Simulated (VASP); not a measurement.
Set up this calculation in VASP 6.6.1, as the native input.

| Quantity | Value |
| --- | --- |
| Task | single point |
| Functional | PBE |
| Potentials or basis | VASP PAW PBE potentials, release 64 (Pd, C, Fe) |
| Cutoff | 520 eV |
| k mesh | 10 × 10 × 10 |
| Occupations | gaussian, width 0.1 eV |
| Spin | no spin polarisation |
| Dipole correction | no |
| Further INCAR settings | ALGO = Normal; EDIFF = 1e-07; NBANDS = 27 |

The structure of Fe3PdC lies in POSCAR:

```
Fe3PdC
1.0
    3.8552527270      0.0000000000      0.0000000000
    0.0000000000      3.8552527270      0.0000000000
    0.0000000000      0.0000000000      3.8552527270
Pd C Fe
1 1 3
Direct
    0.0000000000      0.0000000000      0.0000000000
    0.5000000000      0.5000000000      0.5000000000
    0.5000000000      0.5000000000      0.0000000000
    0.5000000000      0.0000000000      0.5000000000
    0.0000000000      0.5000000000      0.5000000000
```

These files were run (other wordings do the same):

INCAR

```
SYSTEM = Fe3PdC
ALGO = Normal ; EDIFF = 1E-7
ENCUT = 520 ; GGA = PE
ISIF = 2 ; ISMEAR = 0
LASPH = .True. ; LCHARG = .False.
LREAL = .False. ; LWAVE = .False.
NBANDS = 27 ; NELM = 100
PREC = Accurate ; SIGMA = 0.1
```

KPOINTS

```
k-points
0
Gamma
  10 10 10
  0 0 0
```

Potentials or basis: VASP PAW PBE potentials, release 64 (Pd, C, Fe).

Launch:

```console
$ cat potpaw_PBE.64/Pd/POTCAR potpaw_PBE.64/C/POTCAR potpaw_PBE.64/Fe/POTCAR > POTCAR
$ mpirun -np 1 vasp_std > vasp.out
```

Results of the run:

```
Pressure               : -14.7 GPa
Band gap on the k mesh : zero (bands 19 and 20 overlap by 0.69 eV)
```

Caveat: the cell stands under tension; the run has no spin polarisation.

It took 46 s on 1 thread of AMD EPYC 9R45 96-Core Processor (Zen 5) (shared host), peak memory 0.2 GiB.
